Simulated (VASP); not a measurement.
# MnS (Fm-3m) in VASP: single point with PBE

Aim: the single point of MnS with PBE.

All numbers are computed with VASP 6.6.1; they aren't measurements. Logs are shortened: lines on timing, memory, paths and dates and some standing lists are left out, and cuts for length are marked.

### Step 1. The cell of the first run

The structure is cubic, space group Fm-3m (No. 225). Conventional cell: a = 5.209 Å, b = 5.209 Å, c = 5.209 Å, α = 90.00°, β = 90.00°, γ = 90.00°. Mn (site symmetry m-3m) has 6 S at 2.60 Å within 3.4 Å. Within 3.4 Å of S (site symmetry m-3m) lie 6 Mn at 2.60 Å.

### Step 2. Single point, PBE

File INCAR:

```
SYSTEM = MnS
ALGO = Normal
EDIFF = 1E-6
ENCUT = 500
GGA = PE
GGA_COMPAT = .FALSE.
ISIF = 2
ISMEAR = -1
LASPH = .TRUE.
LCHARG = .FALSE.
LREAL = .FALSE.
LWAVE = .FALSE.
NBANDS = 27
NELM = 120
PREC = Accurate
SIGMA = 0.1
```

File KPOINTS:

```
k-points
0
G
  9 9 9
  0 0 0
```

File POSCAR:

```
MnS
1.0
    0.0000000000      5.2090000000      5.2090000000
    2.6045000000      0.0000000000      2.6045000000
    2.6045000000      2.6045000000      0.0000000000
Mn S
2 2
Direct
    0.0000000000      0.0000000000      0.0000000000
    0.5000000000      0.0000000000      0.0000000000
    0.2500000000      0.5000000000      0.5000000000
    0.7500000000      0.5000000000      0.5000000000
```

Potentials or basis: VASP PAW PBE potentials, release 64 (Mn_pv, S).

The run is started by

```bash
> cat potpaw_PBE.64/Mn_pv/POTCAR potpaw_PBE.64/S/POTCAR > POTCAR
> mpirun -np 1 vasp_std > vasp.out
```

OUTCAR:

```text
SYSTEM = MnS
   EDIFF = 1E-6
   ENCUT = 500
   GGA = PE
   ISIF = 2
   ISMEAR = -1
   LASPH = .TRUE.
   LREAL = .FALSE.
   NELM = 120
   PREC = Accurate

 ion  position               nearest neighbor table
   1  0.000  0.000  0.000-   4 2.60   3 2.60   4 2.60   3 2.60   4 2.60   3 2.60
   2  0.500  0.000  0.000-   3 2.60   3 2.60   4 2.60   3 2.60   4 2.60   4 2.60
   3  0.250  0.500  0.500-   1 2.60   1 2.60   2 2.60   1 2.60   2 2.60   2 2.60
   4  0.750  0.500  0.500-   2 2.60   1 2.60   2 2.60   1 2.60   2 2.60   1 2.60

  LATTYP: Found a trigonal (rhomboedric) cell.
 ALAT       =     6.3796960351
 COS(alpha) =     0.8333333333

  Lattice vectors:

 A1 = (   2.6045000000,  -2.6045000000,  -5.2090000000)
 A2 = (   5.2090000000,  -2.6045000000,  -2.6045000000)
 A3 = (   2.6045000000,  -5.2090000000,  -2.6045000000)

Analysis of symmetry for initial positions (statically):
=====================================================================
 Subroutine PRICEL returns following result:

  LATTYP: Found a face centered cubic cell.
 ALAT       =     5.2090000000

  Lattice vectors:

 A1 = (   0.0000000000,   2.6045000000,   2.6045000000)
 A2 = (   2.6045000000,   0.0000000000,   2.6045000000)
 A3 = (   2.6045000000,   2.6045000000,   0.0000000000)

   2 primitive cells build up your supercell.

 Routine SETGRP: Setting up the symmetry group for a
 trigonal (rhombohedral) supercell.

 Subroutine GETGRP returns: Found 12 space group operations
 (whereof 12 operations were pure point group operations)
 out of a pool of 12 trial point group operations.

The static configuration has the point symmetry D_3d.

Analysis of symmetry for dynamics (positions and initial velocities):
=====================================================================
 Subroutine PRICEL returns following result:

  LATTYP: Found a face centered cubic cell.
 ALAT       =     5.2090000000

  Lattice vectors:

 A1 = (   0.0000000000,   2.6045000000,   2.6045000000)
 A2 = (   2.6045000000,   0.0000000000,   2.6045000000)
 A3 = (   2.6045000000,   2.6045000000,   0.0000000000)

   2 primitive cells build up your supercell.

 Routine SETGRP: Setting up the symmetry group for a
 trigonal (rhombohedral) supercell.

 Subroutine GETGRP returns: Found 12 space group operations
 (whereof 12 operations were pure point group operations)
 out of a pool of 12 trial point group operations.

The dynamic configuration has the point symmetry D_3d.

 Subroutine INISYM returns: Found 12 space group operations
 (whereof 12 operations are pure point group operations),
 and found     2 'primitive' translations

----------------------------------------------------------------------------------------

                                     Primitive cell

  volume of cell :      35.3348

  direct lattice vectors                    reciprocal lattice vectors
     0.000000000  2.604500000  2.604500000    -0.191975427  0.191975427  0.191975427
     2.604500000  0.000000000  2.604500000     0.191975427 -0.191975427  0.191975427
     2.604500000  2.604500000  0.000000000     0.191975427  0.191975427 -0.191975427

  length of vectors
     3.683319223  3.683319223  3.683319223     0.332511194  0.332511194  0.332511194

  position of ions in fractional coordinates (direct lattice)
     0.000000000  0.000000000  0.000000000
     0.500000000  0.500000000  0.500000000

  ion indices of the primitive-cell ions
   primitive index   ion index
                 1           1
                 2           3

----------------------------------------------------------------------------------------

 KPOINTS: k-points

Automatic generation of k-mesh.
 Grid dimensions read from file:
 generate k-points for:    9    9    9

 Generating k-lattice:

  Cartesian coordinates                     Fractional coordinates (reciprocal lattice)
    -0.010665302  0.010665302  0.010665302     0.111111111  0.000000000  0.000000000
     0.021330603 -0.021330603  0.021330603     0.000000000  0.111111111  0.000000000
     0.021330603  0.021330603 -0.021330603     0.000000000  0.000000000  0.111111111

  Length of vectors
     0.018472844  0.036945688  0.036945688

  Shift w.r.t. Gamma in fractional coordinates (k-lattice)
     0.000000000  0.000000000  0.000000000

 Subroutine IBZKPT returns following result:
 ===========================================

 Found     85 irreducible k-points:

 Following reciprocal coordinates:
            Coordinates               Weight
  0.000000  0.000000  0.000000      1.000000
  0.111111  0.000000  0.000000      2.000000
  0.222222  0.000000  0.000000      2.000000
  0.333333  0.000000  0.000000      2.000000
  0.444444  0.000000  0.000000      2.000000
  0.000000  0.111111  0.000000      6.000000
[... 16 lines left out ...]
 -0.111111  0.222222  0.000000      6.000000
  0.000000  0.333333  0.000000      6.000000
 [... further k-points ...]
   k-points           NKPTS =     85   k-points in BZ     NKDIM =     85   number of bands    NBANDS=     27
   number of dos      NEDOS =    301   number of ions     NIONS =      4
   total plane-waves  NPLWV =  42336
   dimension x,y,z NGX =    54 NGY =   28 NGZ =   28
   dimension x,y,z NGXF=   108 NGYF=   56 NGZF=   56
   ions per type =               2   2
   NGX,Y,Z   is equivalent  to a cutoff of  12.19, 12.64, 12.64 a.u.
   NGXF,Y,Z  is equivalent  to a cutoff of  24.37, 25.28, 25.28 a.u.
 SYSTEM =  MnS
   PREC   = accura    normal or accurate (medium, high low for compatibility)
   ISTART =      0    job   : 0-new  1-cont  2-samecut
   ICHARG =      2    charge: 1-file 2-atom 10-const
   ISPIN  =      1    spin polarized calculation?
   LNONCOLLINEAR =      F non collinear calculations
   LSORBIT =      F    spin-orbit coupling
   LASPH  =      T    aspherical Exc in radial PAW
   ENCUT  =  500.0 eV  36.75 Ry    6.06 a.u.  13.43  6.72  6.72*2*pi/ulx,y,z
   NELM   =    120;   NELMIN=  2; NELMDL= -5     # of ELM steps
   EDIFF  = 0.1E-05   stopping-criterion for ELM
   LREAL  =      F    real-space projection
   EDIFFG = 0.1E-04   stopping-criterion for IOM
   NSW    =      0    number of steps for IOM
   IBRION =     -1    ionic relax: 0-MD 1-quasi-New 2-CG
   NFREE  =      0    steps in history (QN), initial steepest desc. (CG)
   ISIF   =      2    stress and relaxation
   ISYM   =      2    0-nonsym 1-usesym 2-fastsym
   POTIM  = 0.5000    time-step for ionic-motion
   TEBEG  =    0.0;   TEEND  =   0.0 temperature during run
   PSTRESS=    0.0 pullay stress
   NELECT =      38.0000    total number of electrons
   NUPDOWN=      -1.0000    fix difference up-down
   EMIN   =  10.00;   EMAX   =-10.00  energy-range for DOS
   EFERMI =   0.00;   METHOD = LEGACY
   ISMEAR =    -1;   SIGMA  =   0.10  broadening in eV -4-tet -1-fermi 0-gaus
   EFERMI_NEDOS =   21; number of points for ismear=-14 and -15
   IALGO  =     38    algorithm
   IMIX   =      4    mixing-type and parameters
     AMIX     =   0.40;   BMIX     =  1.00
     AMIX_MAG =   1.60;   BMIX_MAG =  1.00
  volume/ion in A,a.u.               =      17.67       119.23
  Fermi-wavevector in a.u.,A,eV,Ry     =   1.331246  2.515690 24.112464  1.772216
  Thomas-Fermi vector in A             =   2.460272
   LORBIT       =      0    0 simple, 1 ext, 2 COOP (PROOUT), +10 PAW based schemes
   GGA     = PE    functional components
   LHFCALC =     F    Hartree Fock is set to
   AEXX    =    0.0000 exact exchange contribution
   IVDW    =     0    specifies the selected vdW correction
   LEPSILON=     F    determine dielectric tensor
   LRPA    =     F    only Hartree local field effects (RPA)
 non-spin polarized calculation
  energy-cutoff  :      500.00
  volume of cell :       70.67
 maximum number of plane-waves:      1809
 NGX is ok and might be reduce to    54

 number of electron      37.9999994 magnetization

 Free energy of the ion-electron system (eV)
  ---------------------------------------------------
  ext. energy  EPLUGINS =         0.00000000
  ---------------------------------------------------
  free energy    TOTEN  =       -24.07895999 eV

  energy without entropy =      -23.55603704  energy(sigma->0) =      -23.81749851

 E-fermi :   6.0416     XC(G=0): -10.7271

 val. band max:        6.0357170083   @ k =   0.3333   0.4444   0.1111
 cond. band min:       6.0418401751   @ k =   0.2222   0.2222   0.0000
 fundamental gap:      0.0061231668
 Fermi energy:         6.0416198100

 k-point     1 :       0.0000    0.0000    0.0000
  band No.  band energies     occupation
      1     -41.7565      2.00000
      2     -41.7484      2.00000
      3     -41.7484      2.00000
      4     -41.7471      2.00000
      5     -41.7470      2.00000
      6     -41.7470      2.00000
[... 19 lines left out ...]
     26       9.6161      0.00000
     27      12.3427      0.00000

 k-point     2 :       0.1111    0.0000    0.0000
  band No.  band energies     occupation
      1     -41.7562      2.00000
      2     -41.7484      2.00000
      3     -41.7484      2.00000
      4     -41.7474      2.00000
      5     -41.7471      2.00000
      6     -41.7471      2.00000
[... 19 lines left out ...]
     26       9.7036      0.00000
     27      12.4573      0.00000

 k-point     3 :       0.2222    0.0000    0.0000
  band No.  band energies     occupation
      1     -41.7554      2.00000
      2     -41.7482      2.00000
      3     -41.7482      2.00000
      4     -41.7482      2.00000
      5     -41.7473      2.00000
      6     -41.7473      2.00000
[... 19 lines left out ...]
     26       9.9376      0.00000
     27      12.7815      0.00000

 k-point     4 :       0.3333    0.0000    0.0000
  band No.  band energies     occupation
      1     -41.7541      2.00000
      2     -41.7495      2.00000
      3     -41.7481      2.00000
      4     -41.7481      2.00000
      5     -41.7474      2.00000
      6     -41.7474      2.00000
[... 19 lines left out ...]
     26      10.2358      0.00000
     27      13.2706      0.00000
[... 516 lines left out ...]
      4     -41.7493      2.00000
      5     -41.7487      2.00000
      6     -41.7477      2.00000
[... 19 lines left out ...]
     26      10.9455      0.00000
     27      12.6838      0.00000

 k-point    23 :      -0.1111    0.2222    0.0000
  band No.  band energies     occupation
      1     -41.7545      2.00000
      2     -41.7515      2.00000
      3     -41.7500      2.00000
      4     -41.7493      2.00000
      5     -41.7480      2.00000
      6     -41.7476      2.00000
[... 19 lines left out ...]
     26      10.5778      0.00000
     27      12.4584      0.00000

 k-point    24 :       0.0000    0.3333    0.0000
  band No.  band energies     occupation
      1     -41.7548      2.00000
      2     -41.7541      2.00000
      3     -41.7512      2.00000
      4     -41.7501      2.00000
      5     -41.7481      2.00000
      6     -41.7481      2.00000
[... 19 lines left out ...]
     26      10.2358      0.00000
     27      12.9249      0.00000

 [... further k-points ...]

------------------------ aborting loop because EDIFF is reached ----------------------------------------

  FORCE on cell =-STRESS in cart. coord.  units (eV):
  Direction    XX          YY          ZZ          XY          YZ          ZX
  --------------------------------------------------------------------------------------
  -------------------------------------------------------------------------------------
  Total      -10.0350782    -10.0350782    -10.0350782     -0.0029957      0.0029957     -0.0029957
  in kB     -227.5088344   -227.5088344   -227.5088344     -0.0679165      0.0679165     -0.0679165
  external PRESSURE =    -227.5088344 kB  Pullay stress =       0.0000000 kB

 VOLUME and BASIS-vectors are now :
 -----------------------------------------------------------------------------
  energy-cutoff  :      500.00
  volume of cell :       70.67
      direct lattice vectors                 reciprocal lattice vectors
     0.000000000  5.209000000  5.209000000    -0.095987714  0.095987714  0.095987714
     2.604500000  0.000000000  2.604500000     0.191975427 -0.191975427  0.191975427
     2.604500000  2.604500000  0.000000000     0.191975427  0.191975427 -0.191975427

 POSITION                                       TOTAL-FORCE (eV/Angst)
 -----------------------------------------------------------------------------------
      0.00000      0.00000      0.00000         0.000000      0.000000      0.000000
      0.00000      2.60450      2.60450        -0.000000     -0.000000     -0.000000
      2.60450      2.60450      2.60450         0.000000      0.000000      0.000000
      2.60450      5.20900      5.20900         0.000000      0.000000      0.000000
 -----------------------------------------------------------------------------------
    total drift:                                0.000000      0.000000      0.000000

  FREE ENERGIE OF THE ION-ELECTRON SYSTEM (eV)
  ---------------------------------------------------
  free  energy   TOTEN  =       -24.0789599880 eV

  energy  without entropy=      -23.5560370357  energy(sigma->0) =      -23.81749851
```

It took 2.2 min on 1 thread of Intel Xeon 8481C, shared host; peak memory 0.27 GiB.

What came out:

* Free energy: -24.0790 eV
* Pressure: -22.8 GPa
* Band gap on the k mesh: zero (bands 19 and 20 overlap by 0.34 eV)

Caveat: the cell stands under tension; the run has no spin polarisation; semilocal functionals often make such compounds metallic where correlation or magnetic order opens a gap, which also shifts bond lengths.
